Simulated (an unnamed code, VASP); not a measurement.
**PbS: VASP beside the unnamed code**

```
Pb S
1.0
     2.10051    1.21273    3.43019
    -2.10051    1.21273    3.43019
     0.00000   -2.42546    3.43019
Pb S
1 1
Direct
  0.97814 0.97814 0.97814
  0.47746 0.47746 0.47746
```

Alike in both runs: task single point; functional r2SCAN; k mesh 8 × 8 × 8; no spin polarisation.

```csv
,VASP,unnamed code
version,VASP 6.6.1,unnamed code
potentials or method,"VASP PAW PBE potentials, release 64 (Pb_d, S)","plane waves, PAW"
plane-wave cutoff (eV),520,500
occupations,"gaussian, width 0.01 eV",fixed
valence electrons in the cell,20,20
```

```tsv
	VASP	unnamed code	unnamed code less VASP
gap on the k mesh at the Fermi level (eV)	0.64	0.63	-0.010
pressure (GPa)	1.0	1.0	+0.02
```

VASP's potentials were made for PBE, not for r2SCAN.

Spin-orbit coupling is off throughout.

Cost of the runs:

- unnamed code: 5.2 s of wall time on 2 threads of an AMD EPYC 7R43 (Zen 3), started by `dft run input.yaml --threads 2 --pin off --max-ram 2211MiB --backend cpu --events-out ev --progress --plain --runs-dir out`.

Each run was timed once on a shared host, so it is rough. A run may also have computed things that aren't shown. The unnamed code was a development build. These times show the scale of the cost.
